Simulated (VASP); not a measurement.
# TiC in VASP: relaxation of the atoms with PBE

Aim: the relaxation of the atoms of TiC with PBE.

Everything below comes from runs of VASP 6.6.1. Logs are shortened: lines on timing, memory, paths and dates and some standing lists are left out, and cuts for length are marked.

### 1 The cell of the first run

The cell holds a slab with vacuum, 24 atoms: a = 6.128 Å, b = 6.128 Å, c = 23.254 Å, α = 90.00°, β = 90.00°, γ = 120.00°.

### 2 Relaxation of the atoms, PBE

The input, INCAR:

```
SYSTEM = TiC
ALGO     = Normal         ! electronic algorithm
DIPOL    = 0.5 0.5 0.500
EDIFF    = 1E-6           ! SCF threshold, eV
EDIFFG   = -0.03          ! ionic threshold
ENCUT    = 520            ! plane-wave cutoff, eV
GGA      = PE             ! functional
IBRION   = 2              ! ionic algorithm
IDIPOL   = 3            
ISIF     = 2              ! what is computed and relaxed
ISMEAR   = 0              ! smearing method
KPAR     = 4            
LASPH    = .TRUE.         ! aspherical terms in the spheres
LCHARG   = .FALSE.        ! write CHGCAR
LDIPOL   = .TRUE.       
LREAL    = Auto         
LWAVE    = .FALSE.        ! write WAVECAR
NELM     = 100            ! most SCF steps
NSW      = 90             ! ionic steps
PREC     = Accurate       ! precision mode
SIGMA    = 0.1            ! smearing width, eV
```

The input, KPOINTS:

```
k-points
0
G
  6 6 1
  0 0 0
```

The input, POSCAR:

```
TiC
1.0
    6.1276785472      0.0000000000      0.0000000000
   -3.0638392736      5.3067252881      0.0000000000
    0.0000000000      0.0000000000     23.2540357286
C Ti
12 12
Selective dynamics
Direct
    0.1666666667      0.3333333333      0.3655279496  F F F
    0.1666666667      0.8333333333      0.3655279496  F F F
    0.6666666667      0.3333333333      0.3655279496  F F F
    0.6666666667      0.8333333333      0.3655279496  F F F
    0.5000000000      0.5000000000      0.4731055899  F F F
    0.5000000000      0.0000000000      0.4731055899  F F F
    0.0000000000      0.5000000000      0.4731055899  F F F
    0.0000000000      0.0000000000      0.4731055899  F F F
    0.8333333333      0.6666666667      0.5806832302  T T T
    0.8333333333      0.1666666667      0.5806832302  T T T
    0.3333333333      0.6666666667      0.5806832302  T T T
    0.3333333333      0.1666666667      0.5806832302  T T T
    0.3333333333      0.1666666667      0.4193167698  F F F
    0.3333333333      0.6666666667      0.4193167698  F F F
    0.8333333333      0.1666666667      0.4193167698  F F F
    0.8333333333      0.6666666667      0.4193167698  F F F
    0.6666666667      0.3333333333      0.5268944101  T T T
    0.6666666667      0.8333333333      0.5268944101  T T T
    0.1666666667      0.3333333333      0.5268944101  T T T
    0.1666666667      0.8333333333      0.5268944101  T T T
    0.0000000000      0.5000000000      0.6344720504  T T T
    0.0000000000      0.0000000000      0.6344720504  T T T
    0.5000000000      0.5000000000      0.6344720504  T T T
    0.5000000000      0.0000000000      0.6344720504  T T T
```

Potentials or basis: VASP PAW PBE potentials, release 64 (C, Ti_sv).

Run with:

```
$ cat potpaw_PBE.64/C/POTCAR potpaw_PBE.64/Ti_sv/POTCAR > POTCAR
$ mpirun -np 4 vasp_std > vasp.out
```

OUTCAR:

```text
SYSTEM = TiC
   EDIFF = 1E-6
   EDIFFG = -0.03
   ENCUT = 520
   GGA = PE
   IBRION = 2
   ISIF = 2
   ISMEAR = 0
   LASPH = .TRUE.
   LREAL = Auto
   NELM = 100
   NSW = 90
   PREC = Accurate

 ion  position               nearest neighbor table
   1  0.167  0.333  0.366-  13 2.17  14 2.17  15 2.17
   2  0.167  0.833  0.366-  14 2.17  13 2.17  16 2.17
   3  0.667  0.333  0.366-  15 2.17  16 2.17  13 2.17
   4  0.667  0.833  0.366-  16 2.17  15 2.17  14 2.17
   5  0.500  0.500  0.473-  13 2.17  16 2.17  14 2.17  18 2.17  19 2.17  17 2.17
   6  0.500  0.000  0.473-  14 2.17  15 2.17  13 2.17  17 2.17  20 2.17  18 2.17
   7  0.000  0.500  0.473-  15 2.17  14 2.17  16 2.17  20 2.17  17 2.17  19 2.17
   8  0.000  0.000  0.473-  16 2.17  13 2.17  15 2.17  19 2.17  18 2.17  20 2.17
   9  0.833  0.667  0.581-  18 2.17  17 2.17  20 2.17  22 2.17  23 2.17  21 2.17
  10  0.833  0.167  0.581-  17 2.17  18 2.17  19 2.17  21 2.17  24 2.17  22 2.17
[... 21 lines left out ...]
 A1 = (   6.1276785472,   0.0000000000,   0.0000000000)
 A2 = (  -3.0638392736,   5.3067252881,   0.0000000000)
 A3 = (   0.0000000000,   0.0000000000,  23.2540357286)

Analysis of symmetry for initial positions (statically):
=====================================================================
 Subroutine PRICEL returns following result:

  LATTYP: Found a hexagonal cell.
 ALAT       =     3.0638392736
 C/A-ratio  =     7.5898353837
[... 12 lines left out ...]
 Subroutine GETGRP returns: Found  6 space group operations
 (whereof  6 operations were pure point group operations)
 out of a pool of 24 trial point group operations.

The static configuration has the point symmetry C_3v.

Analysis of symmetry for dynamics (positions and initial velocities):
=====================================================================
 Subroutine PRICEL returns following result:

  LATTYP: Found a hexagonal cell.
 ALAT       =     3.0638392736
 C/A-ratio  =     7.5898353837
[... 12 lines left out ...]
 Subroutine GETGRP returns: Found  6 space group operations
 (whereof  6 operations were pure point group operations)
 out of a pool of 24 trial point group operations.

The dynamic configuration has the point symmetry C_3v.

Analysis of constrained symmetry for selective dynamics:
=====================================================================
 Subroutine PRICEL returns following result:

  LATTYP: Found a hexagonal cell.
 ALAT       =     3.0638392736
 C/A-ratio  =     7.5898353837
[... 12 lines left out ...]
 Subroutine GETGRP returns: Found  6 space group operations
 (whereof  6 operations were pure point group operations)
 out of a pool of 24 trial point group operations.

The constrained configuration has the point symmetry C_3v.

 Subroutine INISYM returns: Found  6 space group operations
 (whereof  6 operations are pure point group operations),
 and found     4 'primitive' translations

----------------------------------------------------------------------------------------

                                     Primitive cell

  volume of cell :     189.0431

  direct lattice vectors                    reciprocal lattice vectors
     3.063839274  0.000000000  0.000000000     0.326387878  0.188440129  0.000000000
    -1.531919637  2.653362644  0.000000000     0.000000000  0.376880259  0.000000000
     0.000000000  0.000000000 23.254035729     0.000000000  0.000000000  0.043003288

  length of vectors
     3.063839274  3.063839274 23.254035729     0.376880259  0.376880259  0.043003288

  position of ions in fractional coordinates (direct lattice)
     0.333333333  0.666666667  0.365527950
     0.000000000  0.000000000  0.473105590
     0.666666667  0.333333333  0.580683230
     0.666666667  0.333333333  0.419316770
     0.333333333  0.666666667  0.526894410
     0.000000000  0.000000000  0.634472050

  ion indices of the primitive-cell ions
   primitive index   ion index
                 1           1
                 2           7
                 3          12
                 4          13
                 5          19
                 6          21

----------------------------------------------------------------------------------------

 KPOINTS: k-points

Automatic generation of k-mesh.
 Grid dimensions read from file:
 generate k-points for:    6    6    1

 Generating k-lattice:

  Cartesian coordinates                     Fractional coordinates (reciprocal lattice)
     0.027198990  0.015703344  0.000000000     0.166666667  0.000000000  0.000000000
     0.000000000  0.031406688  0.000000000     0.000000000  0.166666667  0.000000000
     0.000000000  0.000000000  0.043003288     0.000000000  0.000000000  1.000000000

  Length of vectors
     0.031406688  0.031406688  0.043003288

  Shift w.r.t. Gamma in fractional coordinates (k-lattice)
     0.000000000  0.000000000  0.000000000

 Subroutine IBZKPT returns following result:
 ===========================================

 Found      7 irreducible k-points:

 Following reciprocal coordinates:
            Coordinates               Weight
  0.000000  0.000000  0.000000      1.000000
  0.166667  0.000000  0.000000      6.000000
  0.333333  0.000000  0.000000      6.000000
  0.500000  0.000000  0.000000      3.000000
  0.166667  0.166667  0.000000      6.000000
  0.333333  0.166667  0.000000     12.000000
  0.333333  0.333333  0.000000      2.000000
   k-points           NKPTS =      7   k-points in BZ     NKDIM =      7   number of bands    NBANDS=    115
   number of dos      NEDOS =    301   number of ions     NIONS =     24
   total plane-waves  NPLWV = 414720
   dimension x,y,z NGX =    48 NGY =   48 NGZ =  180
   dimension x,y,z NGXF=    96 NGYF=   96 NGZF=  360
   ions per type =              12  12
   NGX,Y,Z   is equivalent  to a cutoff of  13.02, 13.02, 12.87 a.u.
   NGXF,Y,Z  is equivalent  to a cutoff of  26.05, 26.05, 25.74 a.u.
 SYSTEM =  TiC
   PREC   = accura    normal or accurate (medium, high low for compatibility)
   ISTART =      0    job   : 0-new  1-cont  2-samecut
   ICHARG =      2    charge: 1-file 2-atom 10-const
   ISPIN  =      1    spin polarized calculation?
   LNONCOLLINEAR =      F non collinear calculations
   LSORBIT =      F    spin-orbit coupling
   LASPH  =      T    aspherical Exc in radial PAW
   ENCUT  =  520.0 eV  38.22 Ry    6.18 a.u.  11.39 11.39 43.24*2*pi/ulx,y,z
   NELM   =    100;   NELMIN=  2; NELMDL= -5     # of ELM steps
   EDIFF  = 0.1E-05   stopping-criterion for ELM
   LREAL  =      T    real-space projection
   EDIFFG = -.3E-01   stopping-criterion for IOM
   NSW    =     90    number of steps for IOM
   IBRION =      2    ionic relax: 0-MD 1-quasi-New 2-CG
   NFREE  =      1    steps in history (QN), initial steepest desc. (CG)
   ISIF   =      2    stress and relaxation
   ISYM   =      2    0-nonsym 1-usesym 2-fastsym
   POTIM  = 0.5000    time-step for ionic-motion
   TEBEG  =    0.0;   TEEND  =   0.0 temperature during run
   PSTRESS=    0.0 pullay stress
   NELECT =     192.0000    total number of electrons
   NUPDOWN=      -1.0000    fix difference up-down
   EMIN   =  10.00;   EMAX   =-10.00  energy-range for DOS
   EFERMI =   0.00;   METHOD = LEGACY
   ISMEAR =     0;   SIGMA  =   0.10  broadening in eV -4-tet -1-fermi 0-gaus
   EFERMI_NEDOS =   21; number of points for ismear=-14 and -15
   IALGO  =     38    algorithm
   IMIX   =      4    mixing-type and parameters
     AMIX     =   0.40;   BMIX     =  1.00
     AMIX_MAG =   1.60;   BMIX_MAG =  1.00
  volume/ion in A,a.u.               =      31.51       212.62
  Fermi-wavevector in a.u.,A,eV,Ry     =   1.036657  1.958997 14.621596  1.074657
  Thomas-Fermi vector in A             =   2.171058
   LORBIT       =      0    0 simple, 1 ext, 2 COOP (PROOUT), +10 PAW based schemes
   GGA     = PE    functional components
   LHFCALC =     F    Hartree Fock is set to
   AEXX    =    0.0000 exact exchange contribution
   IVDW    =     0    specifies the selected vdW correction
   LEPSILON=     F    determine dielectric tensor
   LRPA    =     F    only Hartree local field effects (RPA)
 conjugate gradient relaxation of ions
 non-spin polarized calculation
 Gauss-broadening in eV      SIGMA  =   0.10
  energy-cutoff  :      520.00
  volume of cell :      756.17
 maximum number of plane-waves:     20463
 NGX is ok and might be reduce to    48

 dipolmoment           0.000000      0.000000      0.142231 electrons x Angstroem

--------------------------------------- Ionic step        1  -------------------------------------------

 number of electron     191.9999956 magnetization

 Free energy of the ion-electron system (eV)
  ---------------------------------------------------
  ext. energy  EPLUGINS =         0.00000000
  ---------------------------------------------------
  free energy    TOTEN  =      -200.86286232 eV

  energy without entropy =     -200.73699156  energy(sigma->0) =     -200.79992694

------------------------ aborting loop because EDIFF is reached ----------------------------------------

  FORCE on cell =-STRESS in cart. coord.  units (eV):
  Direction    XX          YY          ZZ          XY          YZ          ZX
  --------------------------------------------------------------------------------------
  -------------------------------------------------------------------------------------
  Total       -8.5215576     -8.5215576    -14.3945179     -0.0000000      0.0000000     -0.0000000
  in kB      -18.0554638    -18.0554638    -30.4990836     -0.0000000      0.0000000     -0.0000000
  external PRESSURE =     -22.2033371 kB  Pullay stress =       0.0000000 kB
[... 155 lines left out ...]
  FREE ENERGIE OF THE ION-ELECTRON SYSTEM (eV)
  ---------------------------------------------------
  free  energy   TOTEN  =      -201.6269091319 eV

  energy  without entropy=     -201.4933969137  energy(sigma->0) =     -201.56015302

[... ionic steps 4 to 10 ...]

--------------------------------------- Ionic step       11  -------------------------------------------

 number of electron     191.9999956 magnetization

------------------------ aborting loop because EDIFF is reached ----------------------------------------
[... 111 lines left out ...]
--------------------------------------- Ionic step       13  -------------------------------------------

 number of electron     191.9999955 magnetization

 dipolmoment           0.000000      0.000000     -0.392558 electrons x Angstroem

 Free energy of the ion-electron system (eV)
  ---------------------------------------------------
  ext. energy  EPLUGINS =         0.00000000
  ---------------------------------------------------
  free energy    TOTEN  =      -201.64755610 eV

  energy without entropy =     -201.51150411  energy(sigma->0) =     -201.57953010

 E-fermi :  -0.6123     XC(G=0):  -5.0426

 val. band max:       -0.6243391855   @ k =   0.1667   0.1667   0.0000
 cond. band min:      -0.6083046076   @ k =   0.1667   0.0000   0.0000
 fundamental gap:      0.0160345779
 Fermi energy:        -0.6122634296

 k-point     1 :       0.0000    0.0000    0.0000
  band No.  band energies     occupation
      1     -57.5362      2.00000
      2     -57.4857      2.00000
      3     -57.4857      2.00000
      4     -57.4857      2.00000
      5     -57.3467      2.00000
      6     -57.3010      2.00000
[... 766 lines left out ...]
    107       0.4154      0.00000
    108       1.0781      0.00000
 [bands above 108 left out]

------------------------ aborting loop because EDIFF is reached ----------------------------------------

 vacuum level on the upper side and lower side of the slab       (xc-potential included)        -1.073         1.063

  FORCE on cell =-STRESS in cart. coord.  units (eV):
  Direction    XX          YY          ZZ          XY          YZ          ZX
  --------------------------------------------------------------------------------------
  -------------------------------------------------------------------------------------
  Total       -1.5992821     -1.5992821     -5.8945296     -0.0000000      0.0000000      0.0000000
  in kB       -3.3885567     -3.3885567    -12.4893207     -0.0000000      0.0000000      0.0000000
  external PRESSURE =      -6.4221447 kB  Pullay stress =       0.0000000 kB
[... 39 lines left out ...]
  FREE ENERGIE OF THE ION-ELECTRON SYSTEM (eV)
  ---------------------------------------------------
  free  energy   TOTEN  =      -201.6475560987 eV

  energy  without entropy=     -201.5115041070  energy(sigma->0) =     -201.57953010

 reached required accuracy - stopping structural energy minimisation

 vacuum level on the upper side and lower side of the slab         3.918         6.103
```

It took 65 min on 4 MPI ranks of Intel Xeon 6975P-C (Granite Rapids), shared host; peak memory 1.2 GiB.

What came out:

```yaml
Free_energy: -201.6476 eV
Energy_gained_by_relaxing: 32.7 meV/atom
Ionic_steps: 13
Band_gap_on_the_k_mesh: zero (bands 96 and 97 overlap by 0.37 eV)
```

Step by step:
| step | energy change (eV) | largest force on free atoms (eV/Å) | pressure (GPa) |
| --- | --- | --- | --- |
| 1 | 0.0000 | 1.7604 | -2.22 |
| 2 | -0.7249 | 0.4539 | -1.34 |
| 3 | -0.7640 | 0.2398 | -1.00 |
| 4 | -0.7639 | 0.2419 | -0.96 |
| 5 | -0.7736 | 0.1212 | -0.93 |
| 6 | -0.7743 | 0.1313 | -0.91 |
| 7 | -0.7741 | 0.1470 | -0.89 |
| 8 | -0.7745 | 0.1343 | -0.90 |
| 9 | -0.7795 | 0.0809 | -0.86 |
| 10 | -0.7824 | 0.0718 | -0.82 |
| 11 | -0.7832 | 0.0781 | -0.74 |
| 12 | -0.7836 | 0.0704 | -0.76 |
| 13 | -0.7847 | 0.0173 | -0.64 |

Final structure:
```
C Ti
1.0
     6.12768    0.00000    0.00000
    -3.06384    5.30673    0.00000
     0.00000    0.00000   23.25404
C Ti
12 12
Direct
  0.16667 0.33333 0.36553
  0.16667 0.83333 0.36553
  0.66667 0.33333 0.36553
  0.66667 0.83333 0.36553
  0.50000 0.50000 0.47311
  0.50000 0.00000 0.47311
  0.00000 0.50000 0.47311
  0.00000 0.00000 0.47311
  0.83333 0.66667 0.58420
  0.83333 0.16667 0.58420
  0.33333 0.66667 0.58420
  0.33333 0.16667 0.58420
  0.33333 0.16667 0.41932
  0.33333 0.66667 0.41932
  0.83333 0.16667 0.41932
  0.83333 0.66667 0.41932
  0.66667 0.33333 0.52552
  0.66667 0.83333 0.52552
  0.16667 0.33333 0.52552
  0.16667 0.83333 0.52552
  0.00000 0.50000 0.62867
  0.00000 0.00000 0.62867
  0.50000 0.50000 0.62867
  0.50000 0.00000 0.62867
```

Levels at points of the mesh, in eV from the Fermi level:
```
           k point  band 93  band 94  band 95  band 96  band 97  band 98  band 99  band 100
(0.00, 0.00, 0.00)     0.24     0.24     0.24     0.26     0.26     0.27     0.27      0.27
(0.50, 0.00, 0.00)    -0.26    -0.26    -0.22    -0.22    -0.06    -0.06     0.08      0.08
```
